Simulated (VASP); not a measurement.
# TaSi31 (a cell with a defect) in VASP: relaxation of the atoms with PBE

Aim: the relaxation of the atoms of TaSi31 (a cell with a defect) with PBE.

All numbers are computed with VASP 6.6.1; they aren't measurements. Logs are shortened: lines on timing, memory, paths and dates and some standing lists are left out, and cuts for length are marked.

### 1 The cell of the first run

The cell holds a defect, 32 atoms: a = 9.474 Å, b = 9.474 Å, c = 9.474 Å, α = 109.47°, β = 109.47°, γ = 109.47°.

### 2 Relaxation of the atoms, PBE

INCAR reads:

```
ALGO = Normal ; EDIFF = 1E-6
EDIFFG = -0.03 ; ENCUT = 520
GGA = PE ; IBRION = 2
ISIF = 2 ; ISMEAR = 0
KPAR = 2 ; LASPH = T
LCHARG = F ; LREAL = Auto
LWAVE = F ; NELECT = 134.0
NELM = 80 ; NSW = 60
PREC = Accurate ; SIGMA = 0.02
```

KPOINTS reads:

```
Automatic mesh
0
Gamma
  2 2 2
  0.5 0.5 0.5
```

POSCAR reads:

```
TaSi31
1.0
   -5.4700936474     -5.4700936474     -5.4700936474
    5.4700936474      5.4700936474     -5.4700936474
    5.4700936474     -5.4700936474      5.4700936474
Ta Si
1 31
Direct
    0.5000000000      0.7500000000      0.5000000000
    0.5000000000      0.4967615472      0.7516101618
    0.2467615472      0.7500000000      0.7516101618
    0.5000000000      0.2500000000      0.0000000000
    0.2483898382      0.4983898382     -0.0048486145
    0.0000000000      0.7500000000      0.0000000000
    0.5000000000      0.0016101618      0.2467615472
    0.2483898382      0.2451513855      0.2483898382
   -0.0048486145      0.4983898382      0.2483898382
    0.7516101618      0.7500000000      0.2467615472
    0.2467615472      0.0016101618      0.5000000000
    0.0000000000      0.2500000000      0.5000000000
    0.7516101618      0.4967615472      0.5000000000
    0.0048486145      0.0032384528      0.7532384528
    0.7532384528      0.2548486145      0.7532384528
    0.7532384528      0.0032384528      0.0048486145
    0.5000000000      0.7500000000      0.7642574055
    0.5000000000      0.4987079292      0.0009057839
    0.2487079292      0.7500000000      0.0009057839
    0.5000000000      0.2509057839      0.2487079292
    0.2357425945      0.4857425945      0.2357425945
    0.0009057839      0.7500000000      0.2487079292
    0.5000000000      0.0142574055      0.5000000000
    0.2487079292      0.2509057839      0.5000000000
    0.0009057839      0.4987079292      0.5000000000
    0.7642574055      0.7500000000      0.5000000000
    0.2521978547      0.0012920708      0.7512920708
    0.9990942161      0.2490942161      0.7478021453
    0.7512920708      0.5021978547      0.7512920708
   -0.0009057839     -0.0021978547     -0.0009057839
    0.7478021453      0.2490942161     -0.0009057839
    0.7512920708      1.0012920708      0.2521978547
```

Potentials or basis: VASP PAW PBE potentials, release 64 (Ta_pv, Si).

On the command line:

```console
> cat potpaw_PBE.64/Ta_pv/POTCAR potpaw_PBE.64/Si/POTCAR > POTCAR
> mpirun -np 4 vasp_std > vasp.out
```

OUTCAR:

```text
EDIFF = 1E-6
   EDIFFG = -0.03
   ENCUT = 520
   GGA = PE
   IBRION = 2
   ISIF = 2
   ISMEAR = 0
   LASPH = T
   LREAL = Auto
   NELECT = 134.0
   NELM = 80
   NSW = 60
   PREC = Accurate

 ion  position               nearest neighbor table
   1  0.500  0.750  0.500-  17 2.50  21 2.50  23 2.50  26 2.50
   2  0.500  0.497  0.752-  18 2.36  17 2.36  24 2.37  29 2.37
   3  0.247  0.750  0.752-  19 2.36  17 2.36  25 2.37  27 2.37
   4  0.500  0.250  0.000-  18 2.35  20 2.35  27 2.35  31 2.35
   5  0.248  0.498  0.995-  28 2.36  21 2.36  18 2.37  19 2.37
   6  0.000  0.750  0.000-  19 2.35  22 2.35  29 2.35  30 2.35
[... 24 lines left out ...]
  31  0.748  0.249  0.999-   4 2.35   9 2.36  15 2.37  16 2.37
  32  0.751  0.001  0.252-  12 2.35  16 2.36   7 2.37  10 2.37

  LATTYP: Found a body centered cubic cell.
 ALAT       =    10.9401872948

  Lattice vectors:

 A1 = (  -5.4700936474,  -5.4700936474,  -5.4700936474)
 A2 = (   5.4700936474,   5.4700936474,  -5.4700936474)
 A3 = (   5.4700936474,  -5.4700936474,   5.4700936474)

Analysis of symmetry for initial positions (statically):
=====================================================================
 Subroutine PRICEL returns:
 Original cell was already a primitive cell.

 Routine SETGRP: Setting up the symmetry group for a
 body centered cubic supercell.

 Subroutine GETGRP returns: Found 24 space group operations
 (whereof  2 operations were pure point group operations)
 out of a pool of 48 trial point group operations.

The static configuration has the point symmetry C_1h.
 The point group associated with its full space group is T_d .

Analysis of symmetry for dynamics (positions and initial velocities):
=====================================================================
 Subroutine PRICEL returns:
 Original cell was already a primitive cell.

 Routine SETGRP: Setting up the symmetry group for a
 body centered cubic supercell.

 Subroutine GETGRP returns: Found 24 space group operations
 (whereof  2 operations were pure point group operations)
 out of a pool of 48 trial point group operations.

The dynamic configuration has the point symmetry C_1h.
 The point group associated with its full space group is T_d .

 Subroutine INISYM returns: Found 24 space group operations
 (whereof  2 operations are pure point group operations),
 and found     1 'primitive' translations

----------------------------------------------------------------------------------------

                                     Primitive cell

  volume of cell :     654.7029

  direct lattice vectors                    reciprocal lattice vectors
    -5.470093647 -5.470093647 -5.470093647     0.000000000 -0.091406113 -0.091406113
     5.470093647  5.470093647 -5.470093647     0.091406113  0.000000000 -0.091406113
     5.470093647 -5.470093647  5.470093647     0.091406113 -0.091406113  0.000000000

  length of vectors
     9.474480119  9.474480119  9.474480119     0.129267765  0.129267765  0.129267765

  position of ions in fractional coordinates (direct lattice)
     0.500000000  0.750000000  0.500000000
     0.500000000  0.496761547  0.751610162
     0.246761547  0.750000000  0.751610162
     0.500000000  0.250000000  0.000000000
     0.248389838  0.498389838  0.995151386
     0.000000000  0.750000000  0.000000000
[... 24 lines left out ...]
     0.747802145  0.249094216  0.999094216
     0.751292071  0.001292071  0.252197855

  ion indices of the primitive-cell ions
   primitive index   ion index
                 1           1
                 2           2
                 3           3
                 4           4
                 5           5
                 6           6
[... 24 lines left out ...]
                31          31
                32          32

----------------------------------------------------------------------------------------

 KPOINTS: Automatic mesh

Automatic generation of k-mesh.
 Grid dimensions read from file:
 generate k-points for:    2    2    2

 Generating k-lattice:

  Cartesian coordinates                     Fractional coordinates (reciprocal lattice)
     0.000000000 -0.045703057 -0.045703057     0.500000000  0.000000000  0.000000000
     0.045703057  0.000000000 -0.045703057     0.000000000  0.500000000  0.000000000
     0.045703057 -0.045703057  0.000000000     0.000000000  0.000000000  0.500000000

  Length of vectors
     0.064633883  0.064633883  0.064633883

  Shift w.r.t. Gamma in fractional coordinates (k-lattice)
     0.500000000  0.500000000  0.500000000

 Subroutine IBZKPT returns following result:
 ===========================================

 Found      2 irreducible k-points:

 Following reciprocal coordinates:
            Coordinates               Weight
  0.250000  0.250000  0.250000      2.000000
 -0.250000  0.250000  0.250000      6.000000
   k-points           NKPTS =      2   k-points in BZ     NKDIM =      2   number of bands    NBANDS=     84
   number of dos      NEDOS =    301   number of ions     NIONS =     32
   total plane-waves  NPLWV = 343000
   dimension x,y,z NGX =    70 NGY =   70 NGZ =   70
   dimension x,y,z NGXF=   140 NGYF=  140 NGZF=  140
   ions per type =               1  31
   NGX,Y,Z   is equivalent  to a cutoff of  12.28, 12.28, 12.28 a.u.
   NGXF,Y,Z  is equivalent  to a cutoff of  24.57, 24.57, 24.57 a.u.
 SYSTEM =  unknown system
   PREC   = accura    normal or accurate (medium, high low for compatibility)
   ISTART =      0    job   : 0-new  1-cont  2-samecut
   ICHARG =      2    charge: 1-file 2-atom 10-const
   ISPIN  =      1    spin polarized calculation?
   LNONCOLLINEAR =      F non collinear calculations
   LSORBIT =      F    spin-orbit coupling
   LASPH  =      T    aspherical Exc in radial PAW
   ENCUT  =  520.0 eV  38.22 Ry    6.18 a.u.  17.62 17.62 17.62*2*pi/ulx,y,z
   NELM   =     80;   NELMIN=  2; NELMDL= -5     # of ELM steps
   EDIFF  = 0.1E-05   stopping-criterion for ELM
   LREAL  =      T    real-space projection
   EDIFFG = -.3E-01   stopping-criterion for IOM
   NSW    =     60    number of steps for IOM
   IBRION =      2    ionic relax: 0-MD 1-quasi-New 2-CG
   NFREE  =      1    steps in history (QN), initial steepest desc. (CG)
   ISIF   =      2    stress and relaxation
   ISYM   =      2    0-nonsym 1-usesym 2-fastsym
   POTIM  = 0.5000    time-step for ionic-motion
   TEBEG  =    0.0;   TEEND  =   0.0 temperature during run
   PSTRESS=    0.0 pullay stress
   NELECT =     134.0000    total number of electrons
   NUPDOWN=      -1.0000    fix difference up-down
   EMIN   =  10.00;   EMAX   =-10.00  energy-range for DOS
   EFERMI =   0.00;   METHOD = LEGACY
   ISMEAR =     0;   SIGMA  =   0.02  broadening in eV -4-tet -1-fermi 0-gaus
   EFERMI_NEDOS =   21; number of points for ismear=-14 and -15
   IALGO  =     38    algorithm
   IMIX   =      4    mixing-type and parameters
     AMIX     =   0.40;   BMIX     =  1.00
     AMIX_MAG =   1.60;   BMIX_MAG =  1.00
  volume/ion in A,a.u.               =      20.46       138.07
  Fermi-wavevector in a.u.,A,eV,Ry     =   0.964780  1.823170 12.664312  0.930801
  Thomas-Fermi vector in A             =   2.094441
   LORBIT       =      0    0 simple, 1 ext, 2 COOP (PROOUT), +10 PAW based schemes
   GGA     = PE    functional components
   LHFCALC =     F    Hartree Fock is set to
   AEXX    =    0.0000 exact exchange contribution
   IVDW    =     0    specifies the selected vdW correction
   LEPSILON=     F    determine dielectric tensor
   LRPA    =     F    only Hartree local field effects (RPA)
 conjugate gradient relaxation of ions
 non-spin polarized calculation
 Gauss-broadening in eV      SIGMA  =   0.02
  energy-cutoff  :      520.00
  volume of cell :      654.70
 maximum number of plane-waves:     17628
 NGX is ok and might be reduce to    70

--------------------------------------- Ionic step        1  -------------------------------------------

 number of electron     134.0000007 magnetization

 Free energy of the ion-electron system (eV)
  ---------------------------------------------------
  ext. energy  EPLUGINS =         0.00000000
  ---------------------------------------------------
  free energy    TOTEN  =      -182.15150247 eV

  energy without entropy =     -182.15150247  energy(sigma->0) =     -182.15150247

------------------------ aborting loop because EDIFF is reached ----------------------------------------

  FORCE on cell =-STRESS in cart. coord.  units (eV):
  Direction    XX          YY          ZZ          XY          YZ          ZX
  --------------------------------------------------------------------------------------
  -------------------------------------------------------------------------------------
  Total       -3.8590620     -3.8590620     -3.8590620      0.0000000      0.0000000     -0.0000000
  in kB       -9.4438279     -9.4438279     -9.4438279      0.0000000      0.0000000     -0.0000000
  external PRESSURE =      -9.4438279 kB  Pullay stress =       0.0000000 kB
[... 183 lines left out ...]
  energy  without entropy=     -182.1626664566  energy(sigma->0) =     -182.16266646

--------------------------------------- Ionic step        4  -------------------------------------------

 number of electron     134.0000007 magnetization

 Free energy of the ion-electron system (eV)
  ---------------------------------------------------
  ext. energy  EPLUGINS =         0.00000000
  ---------------------------------------------------
  free energy    TOTEN  =      -182.16436274 eV

  energy without entropy =     -182.16436274  energy(sigma->0) =     -182.16436274

 E-fermi :   4.9856     XC(G=0):  -9.3764

 val. band max:        4.8788719716   @ k =  -0.2500   0.2500   0.2500
 cond. band min:       5.6315976233   @ k =   0.2500   0.2500   0.2500
 fundamental gap:      0.7527256517
 Fermi energy:         4.9855872713

 k-point     1 :       0.2500    0.2500    0.2500
  band No.  band energies     occupation
      1     -29.3441      2.00000
      2     -29.3441      2.00000
      3     -29.3441      2.00000
      4      -5.4665      2.00000
      5      -5.4665      2.00000
      6      -5.4665      2.00000
[... 71 lines left out ...]
     78       7.2236      0.00000
     79       7.2564      0.00000

 k-point     2 :      -0.2500    0.2500    0.2500
  band No.  band energies     occupation
      1     -29.3441      2.00000
      2     -29.3441      2.00000
      3     -29.3441      2.00000
      4      -5.9250      2.00000
      5      -4.9546      2.00000
      6      -4.9399      2.00000
[... 71 lines left out ...]
     78       7.7904      0.00000
     79       7.8549      0.00000
 [bands above 79 left out]

------------------------ aborting loop because EDIFF is reached ----------------------------------------

  FORCE on cell =-STRESS in cart. coord.  units (eV):
  Direction    XX          YY          ZZ          XY          YZ          ZX
  --------------------------------------------------------------------------------------
  -------------------------------------------------------------------------------------
  Total       -4.1539046     -4.1539046     -4.1539046      0.0000000      0.0000000      0.0000000
  in kB      -10.1653616    -10.1653616    -10.1653616      0.0000000      0.0000000      0.0000000
  external PRESSURE =     -10.1653616 kB  Pullay stress =       0.0000000 kB
[... 47 lines left out ...]
  FREE ENERGIE OF THE ION-ELECTRON SYSTEM (eV)
  ---------------------------------------------------
  free  energy   TOTEN  =      -182.1643627398 eV

  energy  without entropy=     -182.1643627398  energy(sigma->0) =     -182.16436274

 reached required accuracy - stopping structural energy minimisation
```

It took 2.6 min on 4 MPI ranks of Intel Xeon Platinum 8259CL at 2.50GHz (Skylake/Cascade Lake), shared host; peak memory 0.51 GiB.

What came out:

```
Free energy                  : -182.1644 eV
Energy gained by relaxing    : 0.4 meV/atom
Ionic steps                  : 4
Largest force after relaxing : 0.024 eV/Å
```

Forces in eV/Å, atoms in the order of the input:
```
Ta   0.000  0.000  0.000
Si  -0.012 -0.008  0.008
Si   0.008  0.012  0.008
Si   0.000  0.000  0.000
Si  -0.008  0.008 -0.012
Si   0.000  0.000  0.000
Si  -0.012  0.008 -0.008
Si  -0.008 -0.012  0.008
Si   0.012  0.008  0.008
Si  -0.008  0.012 -0.008
Si   0.008  0.008  0.012
Si   0.000  0.000  0.000
Si  -0.008 -0.008  0.012
Si   0.012 -0.008 -0.008
Si   0.008 -0.012 -0.008
Si   0.008 -0.008 -0.012
Si   0.002 -0.002  0.002
Si  -0.024  0.002 -0.002
Si  -0.002  0.024 -0.002
Si  -0.024 -0.002  0.002
Si  -0.002  0.002  0.002
Si   0.002  0.024  0.002
Si   0.002  0.002 -0.002
Si  -0.002 -0.002  0.024
Si   0.002  0.002  0.024
Si  -0.002 -0.002 -0.002
Si   0.024  0.002  0.002
Si   0.002 -0.002 -0.024
Si  -0.002 -0.024  0.002
Si   0.002 -0.024 -0.002
Si   0.024 -0.002 -0.002
Si  -0.002  0.002 -0.024
```

Step by step:
| step | energy change (eV) | largest force (eV/Å) | pressure (GPa) |
| --- | --- | --- | --- |
| 1 | 0.0000 | 0.2215 | -0.94 |
| 2 | -0.0108 | 0.0770 | -1.00 |
| 3 | -0.0112 | 0.0508 | -1.01 |
| 4 | -0.0129 | 0.0242 | -1.02 |

Final structure:
```
CELL_PARAMETERS angstrom
-5.47009 -5.47009 -5.47009
5.47009 5.47009 -5.47009
5.47009 -5.47009 5.47009
ATOMIC_POSITIONS crystal
Ta 0.50000 0.75000 0.50000
Si 0.50000 0.49607 0.75100
Si 0.24607 0.75000 0.75100
Si 0.50000 0.25000 0.00000
Si 0.24900 0.49900 0.99508
Si 0.00000 0.75000 0.00000
Si 0.50000 0.00100 0.24607
Si 0.24900 0.24508 0.24900
Si 0.99508 0.49900 0.24900
Si 0.75100 0.75000 0.24607
Si 0.24607 0.00100 0.50000
Si 0.00000 0.25000 0.50000
Si 0.75100 0.49607 0.50000
Si 0.00492 0.00393 0.75393
Si 0.75393 0.25492 0.75393
Si 0.75393 0.00393 0.00492
Si 0.50000 0.75000 0.76602
Si 0.50000 0.49885 0.00102
Si 0.24885 0.75000 0.00102
Si 0.50000 0.25102 0.24885
Si 0.23398 0.48398 0.23398
Si 0.00102 0.75000 0.24885
Si 0.50000 0.01602 0.50000
Si 0.24885 0.25102 0.50000
Si 0.00102 0.49885 0.50000
Si 0.76602 0.75000 0.50000
Si 0.25217 0.00115 0.75115
Si 0.99898 0.24898 0.74783
Si 0.75115 0.50217 0.75115
Si 0.99898 0.99783 0.99898
Si 0.74783 0.24898 0.99898
Si 0.75115 0.00115 0.25217
```

Caveat: the cell carries a net charge on a neutralising background, which shifts energy and pressure; the cell is charged against a uniform background, so pressure and absolute levels hang on convention; spin-orbit coupling is left out, which moves the levels of the heavy elements.
